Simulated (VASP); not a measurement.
# Ag (P6_3/mmc) in VASP: a series of runs

The runs below take Ag through relaxation of cell and atoms, with PBE.

All numbers are computed with VASP 6.6.1; they aren't measurements. Logs are shortened: lines on timing, memory, paths and dates and some standing lists are left out, and cuts for length are marked.

### Step 1. The cell of the first run

Symmetry: P6_3/mmc, No. 194, hexagonal system. Conventional cell: a = 2.962 Å, b = 2.962 Å, c = 4.799 Å, α = 90.00°, β = 90.00°, γ = 120.00°. Within 3.9 Å of Ag (site symmetry -6m2) lie 12 Ag at 2.95 to 2.96 Å.

This isn't the form of Ag at room conditions, which is fcc.

### Step 2. Relaxation of cell and atoms, PBE, target pressure -1.8 GPa, at which the enthalpy is minimised

File INCAR:

```
PREC = Accurate ; ENCUT = 600
EDIFF = 1E-7 ; ISMEAR = -1
SIGMA = 0.05 ; LREAL = F
LASPH = T ; NELM = 80
ALGO = Normal ; ISIF = 3
LWAVE = F ; LCHARG = F
GGA = PE ; IBRION = 2
NSW = 60 ; EDIFFG = -0.005
PSTRESS = -18.0
```

File KPOINTS:

```
regular mesh
0
Gamma
  15 15 8
```

File POSCAR:

```
Ag
1.0
    2.9623130244      0.0000000000      0.0000000000
   -1.4811565122      2.5654383331      0.0000000000
    0.0000000000      0.0000000000      4.7989470996
Ag
2
Direct
    0.3333333333      0.6666666667      0.2500000000
    0.6666666667      0.3333333333      0.7500000000
```

Potentials or basis: VASP PAW PBE potentials, release 64 (Ag).

Run with:

```console
$ cat potpaw_PBE.64/Ag/POTCAR > POTCAR
$ mpirun -np 1 vasp_std > vasp.out
```

OUTCAR:

```text
PREC = Accurate
   ENCUT = 600
   EDIFF = 1E-7
   ISMEAR = -1
   LREAL = F
   LASPH = T
   NELM = 80
   ISIF = 3
   GGA = PE
   IBRION = 2
   NSW = 60
   EDIFFG = -0.005
   PSTRESS = -18.0

 ion  position               nearest neighbor table
   1  0.333  0.667  0.250-   2 2.95   2 2.95   2 2.95   2 2.95   2 2.95   2 2.95
   2  0.667  0.333  0.750-   1 2.95   1 2.95   1 2.95   1 2.95   1 2.95   1 2.95

  LATTYP: Found a hexagonal cell.
 ALAT       =     2.9623130244
 C/A-ratio  =     1.6200000000

  Lattice vectors:

 A1 = (   2.9623130244,   0.0000000000,   0.0000000000)
 A2 = (  -1.4811565122,   2.5654383331,   0.0000000000)
 A3 = (   0.0000000000,   0.0000000000,   4.7989470996)

Analysis of symmetry for initial positions (statically):
=====================================================================
 Subroutine PRICEL returns:
 Original cell was already a primitive cell.

 Routine SETGRP: Setting up the symmetry group for a
 hexagonal supercell.

 Subroutine GETGRP returns: Found 24 space group operations
 (whereof 12 operations were pure point group operations)
 out of a pool of 24 trial point group operations.

The static configuration has the point symmetry D_3d.
 The point group associated with its full space group is D_6h.

Analysis of symmetry for dynamics (positions and initial velocities):
=====================================================================
 Subroutine PRICEL returns:
 Original cell was already a primitive cell.

 Routine SETGRP: Setting up the symmetry group for a
 hexagonal supercell.

 Subroutine GETGRP returns: Found 24 space group operations
 (whereof 12 operations were pure point group operations)
 out of a pool of 24 trial point group operations.

The dynamic configuration has the point symmetry D_3d.
 The point group associated with its full space group is D_6h.

 Subroutine INISYM returns: Found 24 space group operations
 (whereof 12 operations are pure point group operations),
 and found     1 'primitive' translations

----------------------------------------------------------------------------------------

                                     Primitive cell

  volume of cell :      36.4702

  direct lattice vectors                    reciprocal lattice vectors
     2.962313024  0.000000000  0.000000000     0.337574048  0.194898468  0.000000000
    -1.481156512  2.565438333  0.000000000     0.000000000  0.389796935  0.000000000
     0.000000000  0.000000000  4.798947100     0.000000000  0.000000000  0.208379042

  length of vectors
[... 104 lines left out ...]
  Fermi-wavevector in a.u.,A,eV,Ry     =   1.383257  2.613977 26.033389  1.913400
  Thomas-Fermi vector in A             =   2.507872
   LORBIT       =      0    0 simple, 1 ext, 2 COOP (PROOUT), +10 PAW based schemes
   GGA     = PE    functional components
   LHFCALC =     F    Hartree Fock is set to
   AEXX    =    0.0000 exact exchange contribution
   IVDW    =     0    specifies the selected vdW correction
   LEPSILON=     F    determine dielectric tensor
   LRPA    =     F    only Hartree local field effects (RPA)
 conjugate gradient relaxation of ions
 non-spin polarized calculation
  energy-cutoff  :      600.00
  volume of cell :       36.47
 maximum number of plane-waves:      1238
 NGX is ok and might be reduce to    24

--------------------------------------- Ionic step        1  -------------------------------------------

 number of electron      22.0000002 magnetization

 Free energy of the ion-electron system (eV)
  ---------------------------------------------------
  ext. energy  EPLUGINS =         0.00000000
  ---------------------------------------------------
  free energy    TOTEN  =        -5.42301853 eV

  energy without entropy =       -5.41786445  energy(sigma->0) =       -5.42044149

------------------------ aborting loop because EDIFF is reached ----------------------------------------

  FORCE on cell =-STRESS in cart. coord.  units (eV):
  Direction    XX          YY          ZZ          XY          YZ          ZX
  --------------------------------------------------------------------------------------
  -------------------------------------------------------------------------------------
  Total       -0.5512803     -0.5512803     -0.1428731      0.0000000      0.0000000      0.0000000
  in kB      -24.2183527    -24.2183527     -6.2765731      0.0000000      0.0000000      0.0000000
  external PRESSURE =      -0.2377595 kB  Pullay stress =     -18.0000000 kB
[... 101 lines left out ...]
--------------------------------------- Ionic step        4  -------------------------------------------

 number of electron      22.0000010 magnetization

 Free energy of the ion-electron system (eV)
  ---------------------------------------------------
  ext. energy  EPLUGINS =         0.00000000
  ---------------------------------------------------
  free energy    TOTEN  =        -5.42725653 eV

  energy without entropy =       -5.42244401  energy(sigma->0) =       -5.42485027

 E-fermi :   7.6923     XC(G=0): -11.8200

 val. band max:        7.6549419845   @ k =   0.2667   0.2667   0.0000
 cond. band min:       7.7018890096   @ k =   0.4667  -0.0000   0.3750
 fundamental gap:      0.0469470251
 Fermi energy:         7.6923040721

 k-point     1 :       0.0000    0.0000    0.0000
  band No.  band energies     occupation
      1       0.2500      2.00000
      2       1.5268      2.00000
      3       2.8990      2.00000
      4       3.0387      2.00000
      5       3.0387      2.00000
      6       3.2361      2.00000
      7       3.2361      2.00000
      8       3.6222      2.00000
      9       3.6222      2.00000
     10       4.4709      2.00000
     11       4.4709      2.00000
     12       7.2115      1.99987
     13      10.5718      0.00000
     14      23.1318      0.00000
[... 401 lines left out ...]
      2       2.0597      2.00000
      3       2.3061      2.00000
      4       2.9359      2.00000
      5       3.1466      2.00000
      6       3.2358      2.00000
      7       3.4984      2.00000
      8       4.3754      2.00000
      9       4.4591      2.00000
     10       4.5344      2.00000
     11       8.9667      0.00000
     12       9.6186      0.00000
     13      14.0223      0.00000
     14      15.0452      0.00000
     15      15.4439      0.00000

 [... further k-points ...]

------------------------ aborting loop because EDIFF is reached ----------------------------------------

  FORCE on cell =-STRESS in cart. coord.  units (eV):
  Direction    XX          YY          ZZ          XY          YZ          ZX
  --------------------------------------------------------------------------------------
  -------------------------------------------------------------------------------------
  Total       -0.4135800     -0.4135800     -0.4101255      0.0000000      0.0000000      0.0000000
  in kB      -18.1910574    -18.1910574    -18.0391159      0.0000000      0.0000000      0.0000000
  external PRESSURE =      -0.1404102 kB  Pullay stress =     -18.0000000 kB
[... 21 lines left out ...]
  energy  without entropy=       -5.4224440116  energy(sigma->0) =       -5.42485027

  enthalpy is  TOTEN    =        -5.8364927248 eV   P V=       -0.4092361953

 reached required accuracy - stopping structural energy minimisation
```

OSZICAR:

```text
N       E                     dE             d eps       ncg     rms          rms(c)
DAV:   1     0.131504324150E+03    0.13150E+03   -0.12930E+04  4050   0.162E+03
DAV:   2    -0.433748282741E+01   -0.13584E+03   -0.13037E+03  4162   0.310E+02
DAV:   3    -0.588349407498E+01   -0.15460E+01   -0.15424E+01  5072   0.394E+01
[... 29 lines left out ...]
DAV:   2    -0.542781654167E+01    0.12252E-02   -0.62659E-04  4316   0.336E-01    0.121E-01
DAV:   3    -0.542725110211E+01    0.56544E-03   -0.80128E-04  4323   0.308E-01    0.323E-02
DAV:   4    -0.542725565264E+01   -0.45505E-05   -0.43650E-05  4519   0.772E-02    0.252E-02
DAV:   5    -0.542725656387E+01   -0.91124E-06   -0.11880E-06  4659   0.815E-03    0.240E-03
DAV:   6    -0.542725652951E+01    0.34368E-07   -0.64759E-08  2256   0.298E-03
   4 F= -.58364927E+01 E0= -.58340865E+01  d E =-.374169E-02
```

CONTCAR:

```text
Ag
   1.00000000000000
     2.9364518476397392    0.0000000000000000    0.0000000000000000
    -1.4682259238198696    2.5430418970532336    0.0000000000000000
     0.0000000000000000    0.0000000000000000    4.8779317182084609
  Ag
     2
Direct
     0.3333333332999970    0.6666666667000030    0.2500000000000000
     0.6666666667000030    0.3333333332999970    0.7500000000000000

  0.00000000E+00  0.00000000E+00  0.00000000E+00
  0.00000000E+00  0.00000000E+00  0.00000000E+00
```

Wall time 3.2 min (1 thread of Oxide Virtual Turin-like, shared host); peak memory 0.19 GiB.

Results:

```
Free energy                                                : -5.4273 eV
Relaxed volume                                             : 18.21 Å³/atom
Relaxed cell                                               : a = 2.936 Å, b = 2.936 Å, c = 4.878 Å, α = 90.00°, β = 90.00°, γ = 120.00°
Space group after relaxing (to 0.1 Å)                      : P6_3/mmc (No. 194)
Energy change on relaxing (the run minimises the enthalpy) : -2.1 meV/atom
Ionic steps                                                : 4
Pressure after relaxing                                    : -1.8 GPa
Band gap on the k mesh                                     : zero (bands 11 and 12 overlap by 7.36 eV)
```

The path:
```
step  energy change (eV)  largest force (eV/Å)  pressure (GPa)  volume (Å³)
   1              0.0000                0.0000           -1.82        36.47
   2             -0.0024                0.0000           -1.85        36.45
   3             -0.0042                0.0000           -1.78        36.42
   4             -0.0042                0.0000           -1.81        36.43
```

Final structure:
```xyz
2
Lattice="2.9365 0.0000 0.0000 -1.4682 2.5430 0.0000 0.0000 0.0000 4.8779" Properties=species:S:1:pos:R:3 pbc="T T T"
Ag    0.0000    1.6954    1.2195
Ag    1.4682    0.8477    3.6584
```

Caveat: the cell is relaxed towards a set pressure, so the run minimises the enthalpy, not the energy.

### Step 3. Relaxation of cell and atoms, PBE, target pressure -1.8 GPa, at which the enthalpy is minimised

File INCAR:

```
SYSTEM = Ag
  PREC = Accurate
  ENCUT = 600
  EDIFF = 1E-7
  ISMEAR = -1
  SIGMA = 0.05
  LREAL = .False.
  LASPH = .True.
  NELM = 100
  ALGO = Normal
  ISIF = 3
  LWAVE = .False.
  LCHARG = .False.
  GGA = PE
  IBRION = 2
  NSW = 32
  EDIFFG = -0.005
  PSTRESS = -18.0
```

File KPOINTS:

```
regular mesh
0
Gamma
  15 15 8
  0 0 0
```

File POSCAR:

```
Ag
1.0
    2.9369740759      0.0000000000      0.0000000000
   -1.4684870380      2.5434941600      0.0000000000
    0.0000000000      0.0000000000      4.8818256951
Ag
2
Direct
    0.3333333333      0.6666666667      0.2500000000
    0.6666666667      0.3333333333      0.7500000000
```

Potentials or basis: VASP PAW PBE potentials, release 64 (Ag).

Run with:

```console
$ cat potpaw_PBE.64/Ag/POTCAR > POTCAR
$ mpirun -np 1 vasp_std > vasp.out
```

It took 82 s on 1 thread of Oxide Virtual Turin-like, shared host; peak memory 0.19 GiB.

The run converged. Its results:

* Free energy: -5.4275 eV
* Relaxed volume: 18.20 Å³/atom
* Relaxed cell: a = 2.935 Å, b = 2.935 Å, c = 4.879 Å, α = 90.00°, β = 90.00°, γ = 120.00°
* Space group after relaxing (to 0.1 Å): P6_3/mmc (No. 194)
* Energy change on relaxing (the run minimises the enthalpy): -0.4 meV/atom
* Ionic steps: 2
* Pressure after relaxing: -1.8 GPa
* Band gap on the k mesh: zero (bands 11 and 12 overlap by 7.36 eV)

The path:
```csv
step,energy change (eV),largest force (eV/Å),pressure (GPa),volume (Å³)
1,0.0000,0.0000,-1.91,36.47
2,-0.0007,0.0000,-1.77,36.40
```

Final structure:
```cif
data_structure
_symmetry_space_group_name_H-M 'P 1'
_symmetry_Int_Tables_number 1
_cell_length_a 2.9353
_cell_length_b 2.9353
_cell_length_c 4.8788
_cell_angle_alpha 90.000
_cell_angle_beta 90.000
_cell_angle_gamma 120.000
_cell_volume 36.40
loop_
_atom_site_label
_atom_site_type_symbol
_atom_site_fract_x
_atom_site_fract_y
_atom_site_fract_z
_atom_site_occupancy
Ag1 Ag 0.33333 0.66667 0.25000 1
Ag2 Ag 0.66667 0.33333 0.75000 1
```

Levels at points of the mesh, in eV from the Fermi level:
| k point | band 8 | band 9 | band 10 | band 11 | band 12 | band 13 | band 14 | band 15 |
| --- | --- | --- | --- | --- | --- | --- | --- | --- |
| (0.00, 0.00, 0.00) | -4.07 | -4.07 | -3.22 | -3.22 | -0.49 | 2.87 | 15.44 | 16.82 |
| (0.00, 0.00, 0.50) | -4.48 | -3.50 | -3.50 | -3.50 | -3.50 | 10.15 | 10.15 | 15.78 |

Caveat: the cell is relaxed towards a set pressure, so the run minimises the enthalpy, not the energy.

The gap in the log of VASP goes by the Fermi energy; the results here count the filled bands.